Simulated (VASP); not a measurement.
A run of VASP 6.6.1 is set up as follows.

INCAR

```
  ALGO = Normal
  EDIFF = 1E-6
  ENCUT = 600
  GGA = PE
  GGA_COMPAT = False
  ISIF = 2
  ISMEAR = 0
  LASPH = True
  LCHARG = True
  LELF = True
  LREAL = False
  LVHAR = True
  LWAVE = False
  NBANDS = 21
  NELM = 120
  PREC = Accurate
  SIGMA = 0.15
```

Contents of KPOINTS:

```
k-points
0
Gamma
  3 3 2
```

Contents of POSCAR:

```
Mg3Te2O
1.0
    6.1235281548      0.0000000000      0.0000000000
   -3.0617640774      5.3031309428      0.0000000000
    0.0000000000      0.0000000000      7.0502022398
Mg Te O
3 2 1
Direct
    0.4910029302      0.5089970698      0.0000000000
    0.4910029302      0.9820058603      0.0000000000
    0.0179941397      0.5089970698      0.0000000000
    0.0000000000      0.0000000000      0.8021910183
    0.0000000000      0.0000000000      0.1978089817
    0.6666666667      0.3333333333      0.0000000000
```

Potentials or basis: VASP PAW PBE potentials, release 64 (Mg, Te, O).

Run with:

```bash
$ cat potpaw_PBE.64/Mg/POTCAR potpaw_PBE.64/Te/POTCAR potpaw_PBE.64/O/POTCAR > POTCAR
$ mpirun -np 1 vasp_std > vasp.out
```

Task: Predict the band gap on the k mesh.

Result: 0.94 eV (least direct gap 1.03 eV).

Task: Predict the pressure.

Result: 0.1 GPa.

Forces on the atoms (eV/Å):
```
Mg  -0.015  0.008  0.000
Mg   0.000 -0.017  0.000
Mg   0.015  0.008  0.000
Te   0.000  0.000 -0.027
Te   0.000  0.000  0.027
O    0.000  0.000  0.000
```

Caveat: the k points lie up to 0.45 Å⁻¹ apart; spin-orbit coupling is left out, which moves the levels of the heavy elements. A k mesh can miss the band edges.

The PBE single point behind this (6 atoms in its input) needed 57 s of wall time on one MPI rank of Intel Xeon 8481C. The host was shared, so the time is rough.
